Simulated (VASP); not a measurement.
# MnO2 (P4_2/mnm) in VASP: a series of runs

The runs below take MnO2 through single point, with PBE+U.

Program: VASP 6.6.1. These are calculated values, not measurements. Logs are shortened: lines on timing, memory, paths and dates and some standing lists are left out, and cuts for length are marked.

### Step 1. The cell of the first run

The structure is tetragonal, space group P4_2/mnm (No. 136). The conventional cell has a = 4.363 Å, b = 4.363 Å, c = 2.868 Å, α = 90.00°, β = 90.00°, γ = 90.00°. Mn (site symmetry mmm) has 6 O at 1.88 Å within 2.5 Å. O (site symmetry m2m) has 3 Mn at 1.88 Å and 1 O at 2.42 Å within 2.5 Å.

### Step 2. Single point, PBE+U, collinear spin, ferromagnetic start

Contents of POSCAR:

```
MnO2
1.0
    4.3631375000      0.0000000000      0.0000000000
    0.0000000000      4.3631375000      0.0000000000
    0.0000000000      0.0000000000      2.8681157500
Mn O
2 4
Direct
    0.0000000000      0.0000000000      0.0000000000
    0.5000000000      0.5000000000      0.5000000000
    0.3040000000      0.3040000000      0.0000000000
    0.6960000000      0.6960000000      0.0000000000
    0.8040000000      0.1960000000      0.5000000000
    0.1960000000      0.8040000000      0.5000000000
```

Contents of INCAR.step1:

```
SYSTEM = MnO2
ALGO = Normal ; EDIFF = 1E-6
ENCUT = 520 ; GGA = PE
GGA_COMPAT = .FALSE. ; ISIF = 2
ISMEAR = -1 ; ISPIN = 2
LASPH = .TRUE. ; LCHARG = .TRUE.
LDAU = .TRUE. ; LDAUJ = 0 0
LDAUL = 2 -1 ; LDAUPRINT = 1
LDAUTYPE = 2 ; LDAUU = 3.09 0
LMAXMIX = 4 ; LORBIT = 11
LREAL = .FALSE. ; LWAVE = .FALSE.
MAGMOM = 3 3 0 0 0 0 ; NBANDS = 38
NEDOS = 2001 ; NELM = 200
PREC = Accurate ; SIGMA = 0.1
```

Contents of KPOINTS.step1:

```
Automatic mesh
0
Gamma
  4 4 6
  0 0 0.5
```

Contents of INCAR.step2:

```
SYSTEM = MnO2
ALGO = Normal ; EDIFF = 1E-6
ENCUT = 520 ; GGA = PE
GGA_COMPAT = .FALSE. ; ICHARG = 11
ISIF = 2 ; ISMEAR = -5
ISPIN = 2 ; LASPH = .TRUE.
LCHARG = .FALSE. ; LDAU = .TRUE.
LDAUJ = 0 0 ; LDAUL = 2 -1
LDAUPRINT = 1 ; LDAUTYPE = 2
LDAUU = 3.09 0 ; LMAXMIX = 4
LORBIT = 10 ; LREAL = .FALSE.
LWAVE = .FALSE. ; MAGMOM = 3 3 0 0 0 0
NEDOS = 1001 ; NELM = 200
PREC = Accurate ; SIGMA = 0.1
```

Contents of KPOINTS.step2:

```
k-points
0
G
  6 6 9
  0 0 0
```

Potentials or basis: VASP PAW PBE potentials, release 64 (Mn_pv, O).

Run with:

```
$ cat potpaw_PBE.64/Mn_pv/POTCAR potpaw_PBE.64/O/POTCAR > POTCAR
$ cp INCAR.step1 INCAR
$ cp KPOINTS.step1 KPOINTS
$ mpirun -np 1 vasp_std > vasp.out
$ cp INCAR.step2 INCAR
$ cp KPOINTS.step2 KPOINTS
$ mpirun -np 1 vasp_std > vasp.out
```

OUTCAR:

```text
SYSTEM = MnO2
   EDIFF = 1E-6
   ENCUT = 520
   GGA = PE
   ICHARG = 11
   ISIF = 2
   ISMEAR = -5
   ISPIN = 2
   LASPH = .TRUE.
   LORBIT = 10
   LREAL = .FALSE.
   NELM = 200
   PREC = Accurate

 ion  position               nearest neighbor table
   1  0.000  0.000  0.000-   3 1.88   4 1.88   5 1.88   6 1.88   5 1.88   6 1.88
   2  0.500  0.500  0.500-   5 1.88   6 1.88   3 1.88   4 1.88   3 1.88   4 1.88
   3  0.304  0.304  0.000-   1 1.88   2 1.88   2 1.88
   4  0.696  0.696  0.000-   1 1.88   2 1.88   2 1.88
   5  0.804  0.196  0.500-   2 1.88   1 1.88   1 1.88
   6  0.196  0.804  0.500-   2 1.88   1 1.88   1 1.88

  LATTYP: Found a simple tetragonal cell.
 ALAT       =     4.3631375000
 C/A-ratio  =     0.6573516764

  Lattice vectors:

 A1 = (   4.3631375000,   0.0000000000,   0.0000000000)
 A2 = (   0.0000000000,   4.3631375000,   0.0000000000)
 A3 = (   0.0000000000,   0.0000000000,   2.8681157500)

Analysis of symmetry for initial positions (statically):
=====================================================================
 Subroutine PRICEL returns:
 Original cell was already a primitive cell.

 Routine SETGRP: Setting up the symmetry group for a
 simple tetragonal supercell.

 Subroutine GETGRP returns: Found 16 space group operations
 (whereof  8 operations were pure point group operations)
 out of a pool of 16 trial point group operations.

The static configuration has the point symmetry D_2h.
 The point group associated with its full space group is D_4h.

Analysis of symmetry for dynamics (positions and initial velocities):
=====================================================================
 Subroutine PRICEL returns:
 Original cell was already a primitive cell.

 Routine SETGRP: Setting up the symmetry group for a
 simple tetragonal supercell.

 Subroutine GETGRP returns: Found 16 space group operations
 (whereof  8 operations were pure point group operations)
 out of a pool of 16 trial point group operations.

The dynamic configuration has the point symmetry D_2h.
 The point group associated with its full space group is D_4h.

Analysis of structural, dynamic, and magnetic symmetry:
=====================================================================
 Subroutine PRICEL returns:
 Original cell was already a primitive cell.

 Routine SETGRP: Setting up the symmetry group for a
 simple tetragonal supercell.

 Subroutine GETGRP returns: Found 16 space group operations
 (whereof  8 operations were pure point group operations)
 out of a pool of 16 trial point group operations.

The overall configuration has the point symmetry D_2h.
 The point group associated with its full space group is D_4h.

 Subroutine INISYM returns: Found 16 space group operations
 (whereof  8 operations are pure point group operations),
 and found     1 'primitive' translations

----------------------------------------------------------------------------------------

                                     Primitive cell

  volume of cell :      54.6002

  direct lattice vectors                    reciprocal lattice vectors
     4.363137500  0.000000000  0.000000000     0.229192869  0.000000000  0.000000000
     0.000000000  4.363137500  0.000000000     0.000000000  0.229192869  0.000000000
     0.000000000  0.000000000  2.868115750     0.000000000  0.000000000  0.348660963

  length of vectors
     4.363137500  4.363137500  2.868115750     0.229192869  0.229192869  0.348660963

  position of ions in fractional coordinates (direct lattice)
     0.000000000  0.000000000  0.000000000
     0.500000000  0.500000000  0.500000000
     0.304000000  0.304000000  0.000000000
     0.696000000  0.696000000  0.000000000
     0.804000000  0.196000000  0.500000000
     0.196000000  0.804000000  0.500000000

  ion indices of the primitive-cell ions
   primitive index   ion index
                 1           1
                 2           2
                 3           3
                 4           4
                 5           5
                 6           6

[... 109 lines left out ...]
 Fermi weights with tetrahedron method with Bloechl corrections
  energy-cutoff  :      520.00
  volume of cell :       54.60
 maximum number of plane-waves:      1504

atom =   1  type =  1  l = 2

 onsite density matrix

spin component  1

  0.6263  0.0000  0.1937  0.0000 -0.0000
  0.0000  0.7284  0.0000  0.2337  0.0000
  0.1937  0.0000  0.8366  0.0000 -0.0000
  0.0000  0.2337  0.0000  0.7284  0.0000
 -0.0000  0.0000 -0.0000  0.0000  0.9713

spin component  2

  0.2521  0.0000 -0.1145  0.0000 -0.0000
  0.0000  0.2358  0.0000 -0.1155  0.0000
 -0.1145  0.0000  0.1492  0.0000  0.0000
  0.0000 -0.1155  0.0000  0.2358  0.0000
 -0.0000  0.0000  0.0000  0.0000  0.1310

 occupancies and eigenvectors

  o =  0.0751  v =  0.0000  0.0000  0.0000  0.0000  0.0000 -0.5433  0.0000 -0.8396  0.0000  0.0000      0.0000  0.0000  0.0000  0.0000  0.0000  0.0000  0.0000  0.0000  0.0000  0.0000
  o =  0.1203  v =  0.0000  0.0000  0.0000  0.0000  0.0000  0.0000 -0.7071  0.0000 -0.7071  0.0000      0.0000  0.0000  0.0000  0.0000  0.0000  0.0000  0.0000  0.0000  0.0000  0.0000
  o =  0.1310  v =  0.0000  0.0000  0.0000  0.0000  0.0000 -0.0000 -0.0000 -0.0000  0.0000 -1.0000      0.0000  0.0000  0.0000  0.0000  0.0000  0.0000  0.0000  0.0000  0.0000  0.0000
  o =  0.3262  v =  0.0000  0.0000  0.0000  0.0000  0.0000 -0.8396  0.0000  0.5433  0.0000  0.0000      0.0000  0.0000  0.0000  0.0000  0.0000  0.0000  0.0000  0.0000  0.0000  0.0000
  o =  0.3513  v =  0.0000  0.0000  0.0000  0.0000  0.0000  0.0000 -0.7071  0.0000  0.7071  0.0000      0.0000  0.0000  0.0000  0.0000  0.0000  0.0000  0.0000  0.0000  0.0000  0.0000
  o =  0.4947  v =  0.0000  0.7071  0.0000 -0.7071 -0.0000  0.0000  0.0000  0.0000  0.0000  0.0000      0.0000  0.0000  0.0000  0.0000  0.0000  0.0000  0.0000  0.0000  0.0000  0.0000
  o =  0.5111  v =  0.8593 -0.0000 -0.5114  0.0000 -0.0000  0.0000  0.0000  0.0000  0.0000  0.0000      0.0000  0.0000  0.0000  0.0000  0.0000  0.0000  0.0000  0.0000  0.0000  0.0000
  o =  0.9518  v =  0.5114  0.0000  0.8593  0.0000  0.0000  0.0000  0.0000  0.0000  0.0000  0.0000      0.0000  0.0000  0.0000  0.0000  0.0000  0.0000  0.0000  0.0000  0.0000  0.0000
  o =  0.9621  v =  0.0000  0.7071  0.0000  0.7071 -0.0000  0.0000  0.0000  0.0000  0.0000  0.0000      0.0000  0.0000  0.0000  0.0000  0.0000  0.0000  0.0000  0.0000  0.0000  0.0000
  o =  0.9713  v =  0.0000 -0.0000  0.0000  0.0000 -1.0000  0.0000  0.0000  0.0000  0.0000  0.0000      0.0000  0.0000  0.0000  0.0000  0.0000  0.0000  0.0000  0.0000  0.0000  0.0000

atom =   2  type =  1  l = 2

 onsite density matrix

spin component  1

  0.6263  0.0000 -0.1937  0.0000 -0.0000
  0.0000  0.7284  0.0000 -0.2337  0.0000
 -0.1937  0.0000  0.8366  0.0000 -0.0000
  0.0000 -0.2337  0.0000  0.7284  0.0000
 -0.0000  0.0000 -0.0000  0.0000  0.9713

spin component  2

  0.2521  0.0000  0.1145  0.0000  0.0000
  0.0000  0.2358  0.0000  0.1155  0.0000
  0.1145  0.0000  0.1492  0.0000 -0.0000
  0.0000  0.1155  0.0000  0.2358  0.0000
  0.0000  0.0000 -0.0000  0.0000  0.1310

 occupancies and eigenvectors

  o =  0.0751  v =  0.0000  0.0000  0.0000  0.0000  0.0000 -0.5433 -0.0000  0.8396  0.0000  0.0000      0.0000  0.0000  0.0000  0.0000  0.0000  0.0000  0.0000  0.0000  0.0000  0.0000
  o =  0.1203  v =  0.0000  0.0000  0.0000  0.0000  0.0000  0.0000  0.7071  0.0000 -0.7071  0.0000      0.0000  0.0000  0.0000  0.0000  0.0000  0.0000  0.0000  0.0000  0.0000  0.0000
  o =  0.1310  v =  0.0000  0.0000  0.0000  0.0000  0.0000 -0.0000  0.0000  0.0000  0.0000 -1.0000      0.0000  0.0000  0.0000  0.0000  0.0000  0.0000  0.0000  0.0000  0.0000  0.0000
  o =  0.3262  v =  0.0000  0.0000  0.0000  0.0000  0.0000 -0.8396 -0.0000 -0.5433  0.0000  0.0000      0.0000  0.0000  0.0000  0.0000  0.0000  0.0000  0.0000  0.0000  0.0000  0.0000
  o =  0.3513  v =  0.0000  0.0000  0.0000  0.0000  0.0000  0.0000  0.7071  0.0000  0.7071  0.0000      0.0000  0.0000  0.0000  0.0000  0.0000  0.0000  0.0000  0.0000  0.0000  0.0000
  o =  0.4947  v =  0.0000  0.7071  0.0000  0.7071 -0.0000  0.0000  0.0000  0.0000  0.0000  0.0000      0.0000  0.0000  0.0000  0.0000  0.0000  0.0000  0.0000  0.0000  0.0000  0.0000
  o =  0.5111  v = -0.8593  0.0000 -0.5114  0.0000 -0.0000  0.0000  0.0000  0.0000  0.0000  0.0000      0.0000  0.0000  0.0000  0.0000  0.0000  0.0000  0.0000  0.0000  0.0000  0.0000
  o =  0.9518  v = -0.5114  0.0000  0.8593  0.0000  0.0000  0.0000  0.0000  0.0000  0.0000  0.0000      0.0000  0.0000  0.0000  0.0000  0.0000  0.0000  0.0000  0.0000  0.0000  0.0000
  o =  0.9621  v =  0.0000  0.7071  0.0000 -0.7071 -0.0000  0.0000  0.0000  0.0000  0.0000  0.0000      0.0000  0.0000  0.0000  0.0000  0.0000  0.0000  0.0000  0.0000  0.0000  0.0000
  o =  0.9713  v =  0.0000 -0.0000  0.0000  0.0000 -1.0000  0.0000  0.0000  0.0000  0.0000  0.0000      0.0000  0.0000  0.0000  0.0000  0.0000  0.0000  0.0000  0.0000  0.0000  0.0000

 number of electron      50.0000048 magnetization       6.0203923

 Free energy of the ion-electron system (eV)
  ---------------------------------------------------
  ext. energy  EPLUGINS =         0.00000000
  ---------------------------------------------------
  free energy    TOTEN  =       -43.25982741 eV

  energy without entropy =      -43.25982741  energy(sigma->0) =      -43.25982741

 E-fermi :   5.3835     XC(G=0): -12.1191

 val. band max:        5.4233802159   @ k =   0.0000   0.0000   0.0000
 cond. band min:       5.2414408307   @ k =   0.0000   0.0000   0.0000
 fundamental gap:     -0.1819393851
 Fermi energy:         5.3835401605

 spin component 1

 k-point     1 :       0.0000    0.0000    0.0000
  band No.  band energies     occupation
      1     -45.5080      1.00000
      2     -45.4997      1.00000
      3     -45.4625      1.00000
      4     -45.4624      1.00000
      5     -45.4002      1.00000
      6     -45.4002      1.00000
[... 1721 lines left out ...]
     32      10.0542      0.00000
     33      17.3132      0.00000

 [... further k-points ...]

------------------------ aborting loop because EDIFF is reached ----------------------------------------

  FORCE on cell =-STRESS in cart. coord.  units (eV):
  Direction    XX          YY          ZZ          XY          YZ          ZX
  --------------------------------------------------------------------------------------
  -------------------------------------------------------------------------------------
  Total        4.3827152      4.3827152      4.8942152      0.0000000      0.0000000      0.0000000
  in kB      128.6054469    128.6054469    143.6147897      0.0000000      0.0000000      0.0000000
  external PRESSURE =     133.6085612 kB  Pullay stress =       0.0000000 kB

 VOLUME and BASIS-vectors are now :
 -----------------------------------------------------------------------------
  energy-cutoff  :      520.00
  volume of cell :       54.60
      direct lattice vectors                 reciprocal lattice vectors
     4.363137500  0.000000000  0.000000000     0.229192869  0.000000000  0.000000000
     0.000000000  4.363137500  0.000000000     0.000000000  0.229192869  0.000000000
     0.000000000  0.000000000  2.868115750     0.000000000  0.000000000  0.348660963

 POSITION                                       TOTAL-FORCE (eV/Angst)
 -----------------------------------------------------------------------------------
      0.00000      0.00000      0.00000         0.000000      0.000000      0.000000
      2.18157      2.18157      1.43406         0.000000      0.000000      0.000000
      1.32639      1.32639      0.00000         0.061730      0.061730      0.000000
      3.03674      3.03674      0.00000        -0.061730     -0.061730     -0.000000
      3.50796      0.85517      1.43406         0.061730     -0.061730     -0.000000
      0.85517      3.50796      1.43406        -0.061730      0.061730      0.000000
 -----------------------------------------------------------------------------------
    total drift:                                0.000000     -0.000000      0.000000

  FREE ENERGIE OF THE ION-ELECTRON SYSTEM (eV)
  ---------------------------------------------------
  free  energy   TOTEN  =       -43.2598274064 eV

  energy  without entropy=      -43.2598274064  energy(sigma->0) =      -43.25982741

 total charge

# of ion       s       p       d       tot
------------------------------------------
    1        0.366   6.492   4.855  11.713
    2        0.366   6.492   4.855  11.713
    3        1.569   3.496   0.000   5.064
    4        1.569   3.496   0.000   5.064
    5        1.569   3.496   0.000   5.064
    6        1.569   3.496   0.000   5.064
--------------------------------------------------
tot          7.006  26.967   9.709  43.683

 magnetization (x)

# of ion       s       p       d       tot
------------------------------------------
    1        0.019   0.031   2.879   2.929
    2        0.019   0.031   2.879   2.929
    3       -0.002   0.002   0.000   0.000
    4       -0.002   0.002   0.000   0.000
    5       -0.002   0.002   0.000   0.000
    6       -0.002   0.002   0.000   0.000
--------------------------------------------------
tot          0.030   0.071   5.758   5.859
```

Wall time 3.8 min (1 thread of Oxide Virtual Turin-like, shared host); peak memory 0.22 GiB.

What came out:

```yaml
Net_moment: 6.02 μB per cell
Site_moments: Mn +2.93; O +0.00 μB
Valence_electrons_inside_the_program's_atomic_spheres: Mn 11.71; O 5.06
```

Levels at points of the mesh, in eV from the Fermi level:
Spin up:
| k point | band 25 | band 26 | band 27 | band 28 | band 29 | band 30 | band 31 | band 32 |
| --- | --- | --- | --- | --- | --- | --- | --- | --- |
| (0.00, 0.00, 0.00) | -0.93 | -0.77 | -0.77 | -0.22 | -0.14 | 2.91 | 2.91 | 3.63 |
| (0.50, 0.00, 0.00) | -1.57 | -1.57 | -0.95 | -0.95 | 2.47 | 2.47 | 2.70 | 2.70 |
| (0.50, 0.50, 0.00) | -1.75 | -1.75 | -0.22 | -0.22 | 1.56 | 1.56 | 2.87 | 2.87 |
Spin down:
```tsv
k point	band 18	band 19	band 20	band 21	band 22	band 23	band 24	band 25	band 26	band 27
(0.00, 0.00, 0.00)	-3.26	-1.39	-0.66	-0.66	0.04	1.33	1.54	1.74	1.74	1.90
(0.50, 0.00, 0.00)	-3.59	-2.57	-2.57	-0.88	-0.88	2.00	2.00	2.40	2.40	2.97
(0.50, 0.50, 0.00)	-2.34	-2.30	-2.30	-1.70	-1.70	1.30	1.30	1.74	1.74	3.31
```

Eigenvalues of the final occupation matrices:
```tsv
site	spin	trace	eigenvalues
site 1 d	1	3.89	0.49 0.51 0.95 0.96 0.97
site 1 d	2	1.00	0.08 0.12 0.13 0.33 0.35
site 2 d	1	3.89	0.49 0.51 0.95 0.96 0.97
site 2 d	2	1.00	0.08 0.12 0.13 0.33 0.35
```

Caveat: the k points lie up to 0.37 Å⁻¹ apart; the run started ferromagnetic, and an antiferromagnetic order may lie lower in energy. The state reached can hang on the start; a lower one may exist.

(Continued in part 2 of 2.)
